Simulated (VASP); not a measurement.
Input of a VASP 6.6.1 run:

Contents of INCAR:

```
SYSTEM = NiSb
  PREC = Accurate
  ENCUT = 520
  EDIFF = 1E-7
  ISMEAR = -1
  SIGMA = 0.05
  LREAL = .False.
  LASPH = .True.
  NELM = 150
  ALGO = Normal
  ISIF = 2
  LWAVE = .False.
  LCHARG = .False.
  ISPIN = 2
  MAGMOM = 1.4 1.4 0 0
  LORBIT = 11
  NUPDOWN = 2.8
  LMAXMIX = 4
  GGA = PE
  NBANDS = 27
```

The input KPOINTS:

```
regular mesh
0
Gamma
  10 10 7
  0 0 0
```

The input POSCAR:

```
NiSb
1.0
    3.9280000000      0.0000000000      0.0000000000
   -1.9640000000      3.4017477861      0.0000000000
    0.0000000000      0.0000000000      5.1200000000
Ni Sb
2 2
Direct
    0.0000000000      0.0000000000      0.0000000000
    0.0000000000      0.0000000000      0.5000000000
    0.3333333333      0.6666666667      0.2500000000
    0.6666666667      0.3333333333      0.7500000000
```

Potentials or basis: VASP PAW PBE potentials, release 64 (Ni, Sb).

Run with:

```console
$ cat potpaw_PBE.64/Ni/POTCAR potpaw_PBE.64/Sb/POTCAR > POTCAR
$ mpirun -np 1 vasp_std > vasp.out
```

**Question.** Estimate the pressure.

**Answer.** 10.7 GPa.

Stress tensor (GPa, compression positive):
```
11.28  0.00  0.00
 0.00 11.28  0.00
 0.00  0.00  9.54
```

Caveat: the cell stands under pressure; the total moment is fixed, so each spin has its own Fermi level and the state may be an excited one.

Run time: the PBE single point behind this (4 atoms in its input) took 6.2 min of wall time on one MPI rank of Intel Xeon 8481C. The host was shared, so the time is rough.
